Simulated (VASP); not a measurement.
Wanted: the native input for a VASP 6.6.1 run.

* Task: single point
* Functional: r2SCAN
* Potentials or basis: VASP PAW PBE potentials, release 64 (Hf_pv, O)
* Cutoff: 520 eV
* k mesh: 6 × 6 × 3
* Occupations: gaussian, width 0.05 eV
* Spin: no spin polarisation
* Dipole correction: no
* Further INCAR settings: ALGO = Normal; EDIFF = 1e-06; NBANDS = 56

The system is HfO2.

```
Hf O
1.0
    -3.57682    0.00000    0.00000
     0.00000   -3.57682    0.00000
    -0.35768    0.00000   10.40535
Hf O
4 8
Direct
  0.40491 0.50000 0.95095
  0.45491 0.50000 0.45095
  0.92990 0.00000 0.70095
  0.97991 0.00000 0.20095
  0.99510 0.50000 0.04903
  0.94510 0.50000 0.54903
  0.48971 0.00000 0.10287
  0.43971 0.00000 0.60287
  0.41471 0.00000 0.85287
  0.46471 0.00000 0.35287
  0.92010 0.50000 0.79903
  0.97010 0.50000 0.29903
```

This cell differs from its parent crystal: the part above a cut slid along it.

These files were run (other wordings do the same):

POSCAR

```
HfO2
1.0
   -3.5768243314      0.0000000000      0.0000000000
    0.0000000000     -3.5768243314      0.0000000000
   -0.3576824331      0.0000000000     10.4053479013
Hf O
4 8
Direct
    0.4049050000      0.5000000000      0.9509500000
    0.4549050000      0.5000000000      0.4509500000
    0.9299050000      1.0000000000      0.7009500000
    0.9799050000      1.0000000000      0.2009500000
    0.9950968232      0.5000000000      0.0490317675
    0.9450968232      0.5000000000      0.5490317675
    0.4897131768      0.0000000000      0.1028682325
    0.4397131767      0.0000000000      0.6028682325
    0.4147131767      1.0000000000      0.8528682325
    0.4647131768      1.0000000000      0.3528682325
   -0.0799031767      0.5000000000      0.7990317675
   -0.0299031767      0.5000000000      0.2990317675
```

INCAR.step1

```
PREC     = Accurate       # precision mode
ENCUT    = 520            # plane-wave cutoff, eV
ISMEAR   = 0              # smearing method
SIGMA    = 0.05           # smearing width, eV
LREAL    = False          # projectors in reciprocal space
LASPH    = True           # aspherical terms in the spheres
NELM     = 80             # most SCF steps
NBANDS   = 56             # bands
GGA      = PE             # functional
ALGO     = Normal         # electronic algorithm
EDIFF    = 1E-4           # SCF threshold, eV
LWAVE    = True           # write WAVECAR
LCHARG   = False          # write CHGCAR
```

INCAR.step2

```
PREC     = Accurate       # precision mode
ENCUT    = 520            # plane-wave cutoff, eV
EDIFF    = 1E-6           # SCF threshold, eV
ISMEAR   = 0              # smearing method
SIGMA    = 0.05           # smearing width, eV
LREAL    = False          # projectors in reciprocal space
LASPH    = True           # aspherical terms in the spheres
NELM     = 80             # most SCF steps
ALGO     = Normal         # electronic algorithm
ISIF     = 2              # what is computed and relaxed
LWAVE    = False          # write WAVECAR
LCHARG   = True           # write CHGCAR
METAGGA  = R2SCAN         # meta-GGA
LMIXTAU  = True         
LELF     = True           # ELF
LVHAR    = True         
NBANDS   = 56             # bands
ISTART   = 1
```

KPOINTS

```
regular mesh
0
Gamma
  6 6 3
```

Potentials or basis: VASP PAW PBE potentials, release 64 (Hf_pv, O).

Command:

```sh
$ cat potpaw_PBE.64/Hf_pv/POTCAR potpaw_PBE.64/O/POTCAR > POTCAR
$ cp INCAR.step1 INCAR
$ mpirun -np 1 vasp_std > vasp.out
$ cp INCAR.step2 INCAR
$ mpirun -np 1 vasp_std > vasp.out
```

Results of the run:

```
Pressure               : 1.2 GPa
Largest force          : 6.985 eV/Å
Band gap on the k mesh : 5.13 eV
```

Caveat: the cell differs from its parent crystal (the part above a cut slid along it); the stress differs along the axes, from -2 to 5 GPa; the PAW data sets were made with another functional, which shifts forces and pressure a little; spin-orbit coupling is left out, which moves the levels of the heavy elements.

Wall time 13 min on 1 thread of Intel(R) Xeon(R) 6975P-C (Granite Rapids), with other jobs on the host, peak memory 0.39 GiB.
